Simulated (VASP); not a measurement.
A run of VASP 6.6.1 is set up as follows.

INCAR

```
ALGO = Normal
DIPOL = 0.5 0.5 0.500
EDIFF = 1E-6
ENCUT = 400
GGA = PE
GGA_COMPAT = F
IDIPOL = 3
ISIF = 2
ISMEAR = 0
IVDW = 12
LASPH = T
LCHARG = F
LDIPOL = T
LREAL = F
LWAVE = F
NBANDS = 20
NELM = 120
NELMDL = -8
PREC = Accurate
SIGMA = 0.1
```

File KPOINTS:

```
k-points
0
Gamma
  6 6 1
```

Contents of POSCAR:

```
MoSe2
1.0
    3.2361685443      0.0000000000      0.0000000000
   -1.6180842722      2.8026041703      0.0000000000
    0.0000000000      0.0000000000     32.0000000000
Mo Se
1 2
Direct
    0.0000000000      0.0000000000      0.5000000000
    0.3333333333      0.6666666667      0.5541742338
    0.6666666667      0.3333333333      0.4458257662
```

Potentials or basis: VASP PAW PBE potentials, release 64 (Mo_sv, Se).

Command:

```sh
$ cat potpaw_PBE.64/Mo_sv/POTCAR potpaw_PBE.64/Se/POTCAR > POTCAR
$ mpirun -np 1 vasp_std > vasp.out
```

Question: What does it give for the largest force?

Answer: 0.044 eV/Å.

Question: Estimate the dispersion energy per atom.

Answer: -0.353 eV.

Forces in eV/Å, atoms in the order of the input:
```
Mo   0.000  0.000  0.000
Se   0.000  0.000  0.044
Se   0.000  0.000 -0.044
```

Caveat: the k points lie up to 0.37 Å⁻¹ apart.

Timing: the PBE+D3(BJ) single point behind this (3 atoms in its input) needed 44 s of wall time on one MPI rank of Intel Xeon 8481C. The host was shared, so the time is rough.
